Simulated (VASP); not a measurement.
# Dy3C (Fm-3m) in VASP: notebook

The runs below take Dy3C through single point, relaxation of cell and atoms, with PBE.

Program: VASP 6.6.1. These are calculated values, not measurements. Logs are shortened: lines on timing, memory, paths and dates and some standing lists are left out, and cuts for length are marked.

### 1 The cell of the first run

The structure is cubic, space group Fm-3m (No. 225). Conventional cell: a = 7.080 Å, b = 7.080 Å, c = 7.080 Å, α = 90.00°, β = 90.00°, γ = 90.00°. Within 4.0 Å of Dy (site symmetry m-3m) lie 8 Dy at 3.07 Å and 6 C at 3.54 Å. Within 4.0 Å of Dy (site symmetry -43m) lie 10 Dy at 3.07 to 3.54 Å and 4 C at 3.07 Å. Within 4.0 Å of C (site symmetry m-3m) lie 14 Dy at 3.07 to 3.54 Å.

The cell was built from a structure type or drawn by symmetry, and may not be a known phase.

### 2 Single point, PBE

INCAR reads:

```
PREC = Accurate
ENCUT = 600
EDIFF = 1E-6
ISMEAR = 0
SIGMA = 0.2
LREAL = F
LASPH = T
NELM = 200
ALGO = Normal
ISIF = 2
LWAVE = F
LCHARG = F
GGA = PE
NBANDS = 24
GGA_COMPAT = F
LMAXMIX = 6
```

KPOINTS reads:

```
Automatic mesh
0
Gamma
  5 5 5
```

POSCAR reads:

```
Dy3C
1.0
    0.0000000000      3.5399051775      3.5399051775
    3.5399051775      0.0000000000      3.5399051775
    3.5399051775      3.5399051775      0.0000000000
Dy C
3 1
Direct
    0.5000000000      0.5000000000      0.5000000000
    0.2500000000      0.2500000000      0.2500000000
    0.7500000000      0.7500000000      0.7500000000
    0.0000000000      0.0000000000      0.0000000000
```

Potentials or basis: VASP PAW PBE potentials, release 64 (Dy_3, C), 4f in core.

Command:

```sh
$ cat potpaw_PBE.64/Dy_3/POTCAR potpaw_PBE.64/C/POTCAR > POTCAR
$ mpirun -np 1 vasp_std > vasp.out
```

OUTCAR:

```text
PREC = Accurate
   ENCUT = 600
   EDIFF = 1E-6
   ISMEAR = 0
   LREAL = F
   LASPH = T
   NELM = 200
   ISIF = 2
   GGA = PE

 ion  position               nearest neighbor table
   1  0.500  0.500  0.500-   2 3.07   3 3.07   2 3.07   2 3.07   2 3.07   3 3.07   3 3.07   3 3.07

   2  0.250  0.250  0.250-   1 3.07   1 3.07   1 3.07   1 3.07   3 3.54   3 3.54   3 3.54   3 3.54
                             3 3.54   3 3.54
   3  0.750  0.750  0.750-   1 3.07   1 3.07   1 3.07   1 3.07   2 3.54   2 3.54   2 3.54   2 3.54
                             2 3.54   2 3.54
   4  0.000  0.000  0.000-

  LATTYP: Found a face centered cubic cell.
 ALAT       =     7.0798103550

  Lattice vectors:

 A1 = (   0.0000000000,   3.5399051775,   3.5399051775)
 A2 = (   3.5399051775,   0.0000000000,   3.5399051775)
 A3 = (   3.5399051775,   3.5399051775,   0.0000000000)

Analysis of symmetry for initial positions (statically):
=====================================================================
 Subroutine PRICEL returns:
 Original cell was already a primitive cell.

 Routine SETGRP: Setting up the symmetry group for a
 face centered cubic supercell.

 Subroutine GETGRP returns: Found 48 space group operations
 (whereof 48 operations were pure point group operations)
 out of a pool of 48 trial point group operations.

The static configuration has the point symmetry O_h .

Analysis of symmetry for dynamics (positions and initial velocities):
=====================================================================
 Subroutine PRICEL returns:
 Original cell was already a primitive cell.

 Routine SETGRP: Setting up the symmetry group for a
 face centered cubic supercell.

 Subroutine GETGRP returns: Found 48 space group operations
 (whereof 48 operations were pure point group operations)
 out of a pool of 48 trial point group operations.

The dynamic configuration has the point symmetry O_h .

 Subroutine INISYM returns: Found 48 space group operations
 (whereof 48 operations are pure point group operations),
 and found     1 'primitive' translations

----------------------------------------------------------------------------------------

                                     Primitive cell
[... 74 lines left out ...]
   ISPIN  =      1    spin polarized calculation?
   LNONCOLLINEAR =      F non collinear calculations
   LSORBIT =      F    spin-orbit coupling
   LASPH  =      T    aspherical Exc in radial PAW
   ENCUT  =  600.0 eV  44.10 Ry    6.64 a.u.  10.00 10.00 10.00*2*pi/ulx,y,z
   NELM   =    200;   NELMIN=  2; NELMDL= -5     # of ELM steps
   EDIFF  = 0.1E-05   stopping-criterion for ELM
   LREAL  =      F    real-space projection
   EDIFFG = 0.1E-04   stopping-criterion for IOM
   NSW    =      0    number of steps for IOM
   IBRION =     -1    ionic relax: 0-MD 1-quasi-New 2-CG
   NFREE  =      0    steps in history (QN), initial steepest desc. (CG)
   ISIF   =      2    stress and relaxation
   ISYM   =      2    0-nonsym 1-usesym 2-fastsym
   POTIM  = 0.5000    time-step for ionic-motion
   TEBEG  =    0.0;   TEEND  =   0.0 temperature during run
   PSTRESS=    0.0 pullay stress
   NELECT =      31.0000    total number of electrons
   NUPDOWN=      -1.0000    fix difference up-down
   EMIN   =  10.00;   EMAX   =-10.00  energy-range for DOS
   EFERMI =   0.00;   METHOD = LEGACY
   ISMEAR =     0;   SIGMA  =   0.20  broadening in eV -4-tet -1-fermi 0-gaus
   EFERMI_NEDOS =   21; number of points for ismear=-14 and -15
   IALGO  =     38    algorithm
   IMIX   =      4    mixing-type and parameters
     AMIX     =   0.40;   BMIX     =  1.00
     AMIX_MAG =   1.60;   BMIX_MAG =  1.00
  volume/ion in A,a.u.               =      22.18       149.67
  Fermi-wavevector in a.u.,A,eV,Ry     =   1.153083  2.179010 18.090301  1.329600
  Thomas-Fermi vector in A             =   2.289729
   LORBIT       =      0    0 simple, 1 ext, 2 COOP (PROOUT), +10 PAW based schemes
   GGA     = PE    functional components
   LHFCALC =     F    Hartree Fock is set to
   AEXX    =    0.0000 exact exchange contribution
   IVDW    =     0    specifies the selected vdW correction
   LEPSILON=     F    determine dielectric tensor
   LRPA    =     F    only Hartree local field effects (RPA)
 non-spin polarized calculation
 Gauss-broadening in eV      SIGMA  =   0.20
  energy-cutoff  :      600.00
  volume of cell :       88.72
 maximum number of plane-waves:      2977
   NGX = 19   NGY = 19   NGZ = 19

 number of electron      30.9999999 magnetization

 Free energy of the ion-electron system (eV)
  ---------------------------------------------------
  ext. energy  EPLUGINS =         0.00000000
  ---------------------------------------------------
  free energy    TOTEN  =       -18.06321753 eV

  energy without entropy =      -17.94631710  energy(sigma->0) =      -18.00476731

 E-fermi :   4.0292     XC(G=0): -10.6702

 val. band max:        3.9841978404   @ k =  -0.4000   0.4000   0.0000
 cond. band min:       4.0357764557   @ k =  -0.4000   0.2000   0.0000
 fundamental gap:      0.0515786153
 Fermi energy:         4.0291593716

 k-point     1 :       0.0000    0.0000    0.0000
  band No.  band energies     occupation
      1     -19.5463      2.00000
      2     -19.5463      2.00000
      3     -19.5463      2.00000
      4     -19.2014      2.00000
      5     -19.2014      2.00000
      6     -19.2014      2.00000
[... 259 lines left out ...]
     23       7.1808      0.00000
     24       7.3671      0.00000

------------------------ aborting loop because EDIFF is reached ----------------------------------------

  FORCE on cell =-STRESS in cart. coord.  units (eV):
  Direction    XX          YY          ZZ          XY          YZ          ZX
  --------------------------------------------------------------------------------------
  -------------------------------------------------------------------------------------
  Total        0.2347974      0.2347974      0.2347974      0.0000000      0.0000000      0.0000000
  in kB        4.2403242      4.2403242      4.2403242      0.0000000      0.0000000      0.0000000
  external PRESSURE =       4.2403242 kB  Pullay stress =       0.0000000 kB

 VOLUME and BASIS-vectors are now :
 -----------------------------------------------------------------------------
  energy-cutoff  :      600.00
  volume of cell :       88.72
      direct lattice vectors                 reciprocal lattice vectors
     0.000000000  3.539905178  3.539905178    -0.141246721  0.141246721  0.141246721
     3.539905178  0.000000000  3.539905178     0.141246721 -0.141246721  0.141246721
     3.539905178  3.539905178  0.000000000     0.141246721  0.141246721 -0.141246721

 POSITION                                       TOTAL-FORCE (eV/Angst)
 -----------------------------------------------------------------------------------
      3.53991      3.53991      3.53991        -0.000000      0.000000      0.000000
      1.76995      1.76995      1.76995        -0.000000     -0.000000     -0.000000
      5.30986      5.30986      5.30986         0.000000      0.000000      0.000000
      0.00000      0.00000      0.00000        -0.000000      0.000000      0.000000
 -----------------------------------------------------------------------------------
    total drift:                               -0.000000      0.000000      0.000000

  FREE ENERGIE OF THE ION-ELECTRON SYSTEM (eV)
  ---------------------------------------------------
  free  energy   TOTEN  =       -18.0632175313 eV

  energy  without entropy=      -17.9463170976  energy(sigma->0) =      -18.00476731
```

OSZICAR:

```text
N       E                     dE             d eps       ncg     rms          rms(c)
DAV:   1     0.155663572894E+03    0.15566E+03   -0.14699E+04   480   0.131E+03
DAV:   2    -0.443347154655E+01   -0.16010E+03   -0.15463E+03   480   0.392E+02
DAV:   3    -0.176352953331E+02   -0.13202E+02   -0.11390E+02   720   0.606E+01
DAV:   4    -0.182514067227E+02   -0.61611E+00   -0.60086E+00   648   0.122E+01
DAV:   5    -0.182728304765E+02   -0.21424E-01   -0.21390E-01   648   0.203E+00    0.266E+01
DAV:   6    -0.181670302576E+02    0.10580E+00   -0.19786E+00   744   0.506E+00    0.185E+01
DAV:   7    -0.181532420584E+02    0.13788E-01   -0.10958E+00   736   0.466E+00    0.855E+00
DAV:   8    -0.180618740966E+02    0.91368E-01   -0.31497E-01   728   0.255E+00    0.412E-01
DAV:   9    -0.180631909096E+02   -0.13168E-02   -0.34354E-02   664   0.124E+00    0.320E-01
DAV:  10    -0.180632409906E+02   -0.50081E-04   -0.39014E-03   640   0.385E-01    0.791E-02
DAV:  11    -0.180632205696E+02    0.20421E-04   -0.34409E-04   744   0.171E-01    0.603E-02
DAV:  12    -0.180632187973E+02    0.17723E-05   -0.82827E-05   688   0.757E-02    0.245E-02
DAV:  13    -0.180632180918E+02    0.70550E-06   -0.12629E-05   680   0.260E-02    0.697E-03
DAV:  14    -0.180632175313E+02    0.56044E-06   -0.11029E-06   320   0.787E-03
   1 F= -.18063218E+02 E0= -.18004767E+02  d E =-.116900E+00
```

stdout:

```text
POSCAR found type information on POSCAR DyC
 POSCAR found :  2 types and       4 ions
 scaLAPACK will be used
 LDA part: xc-table for (Slater+PW92), standard interpolation
 POSCAR, INCAR and KPOINTS ok, starting setup
 FFT: planning ... GRIDC
 FFT: planning ... GRID_SOFT
 FFT: planning ... GRID
 WAVECAR not read
 entering main loop
```

It took 20 s on 1 thread of AMD EPYC 9R45 (Zen 5), shared host; peak memory 0.21 GiB.

Results:

```yaml
Free_energy: -18.0632 eV
Pressure: 0.4 GPa
Band_gap_on_the_k_mesh: zero (an odd number of electrons rules out a gap without spin polarisation)
```

Caveat: spin-orbit coupling is left out, which moves the levels of the heavy elements; the 4f electrons are frozen in the core, so they carry no moment and show no levels. Spin polarisation is off, so any magnetic state and its effect on volume and gap are missing.

### 3 Relaxation of cell and atoms, PBE

This run uses another cell than the first one, of 21.08 Å³/atom.

INCAR reads:

```
SYSTEM = Dy3C
ALGO = Normal ; EDIFF = 1E-7
EDIFFG = -0.08 ; ENCUT = 600
GGA = PE ; GGA_COMPAT = .False.
IBRION = 2 ; ISIF = 3
ISMEAR = 0 ; LASPH = .True.
LCHARG = .False. ; LMAXMIX = 6
LREAL = .False. ; LWAVE = .False.
NELM = 200 ; NELMIN = 4
NSW = 36 ; PREC = Accurate
SIGMA = 0.2
```

KPOINTS reads:

```
k-points
0
Gamma
  5 5 5
  0 0 0
```

POSCAR reads:

```
Dy3C
1.0
    0.0000000000      3.4803168200      3.4803168200
    3.4803168200      0.0000000000      3.4803168200
    3.4803168200      3.4803168200      0.0000000000
Dy C
3 1
Direct
    0.5000000000      0.5000000000      0.5000000000
    0.2500000000      0.2500000000      0.2500000000
    0.7500000000      0.7500000000      0.7500000000
    0.0000000000      0.0000000000      0.0000000000
```

Potentials or basis: VASP PAW PBE potentials, release 64 (Dy_3, C), 4f in core.

Command:

```sh
$ cat potpaw_PBE.64/Dy_3/POTCAR potpaw_PBE.64/C/POTCAR > POTCAR
$ mpirun -np 1 vasp_std > vasp.out
```

Run time: 30 s. Hardware: 1 thread of AMD EPYC 9R45 (Zen 5), shared host; peak memory 0.21 GiB.

It converged, with:

```
Free energy                           : -18.0637 eV
Relaxed volume                        : 22.35 Å³/atom
Relaxed cell                          : a = 5.019 Å, b = 5.019 Å, c = 5.019 Å, α = 60.00°, β = 60.00°, γ = 60.00°
Space group after relaxing (to 0.1 Å) : Fm-3m (No. 225)
Energy gained by relaxing             : 12.1 meV/atom
Ionic steps                           : 2
Pressure after relaxing               : 0.0 GPa
Band gap on the k mesh                : zero (an odd number of electrons rules out a gap without spin polarisation)
```

Step by step:
```csv
step,energy change (eV),largest force (eV/Å),pressure (GPa),volume (Å³)
1,0.0000,0.0000,3.12,84.31
2,-0.0483,0.0000,0.05,89.42
```

Final structure:
```cif
data_structure
_symmetry_space_group_name_H-M 'P 1'
_symmetry_Int_Tables_number 1
_cell_length_a 5.0193
_cell_length_b 5.0193
_cell_length_c 5.0193
_cell_angle_alpha 60.000
_cell_angle_beta 60.000
_cell_angle_gamma 60.000
_cell_volume 89.42
loop_
_atom_site_label
_atom_site_type_symbol
_atom_site_fract_x
_atom_site_fract_y
_atom_site_fract_z
_atom_site_occupancy
Dy1 Dy 0.50000 0.50000 0.50000 1
Dy2 Dy 0.25000 0.25000 0.25000 1
Dy3 Dy 0.75000 0.75000 0.75000 1
C1 C 0.00000 0.00000 0.00000 1
```

Levels at points of the mesh, in eV from the Fermi level:
| k point | band 14 | band 15 | band 16 | band 17 | band 18 | band 19 |
| --- | --- | --- | --- | --- | --- | --- |
| (0.00, 0.00, 0.00) | -2.05 | -1.61 | -1.61 | 0.93 | 0.93 | 0.93 |

Caveat: spin-orbit coupling is left out, which moves the levels of the heavy elements; the 4f electrons are frozen in the core, so they carry no moment and show no levels. Spin polarisation is off, so any magnetic state and its effect on volume and gap are missing.
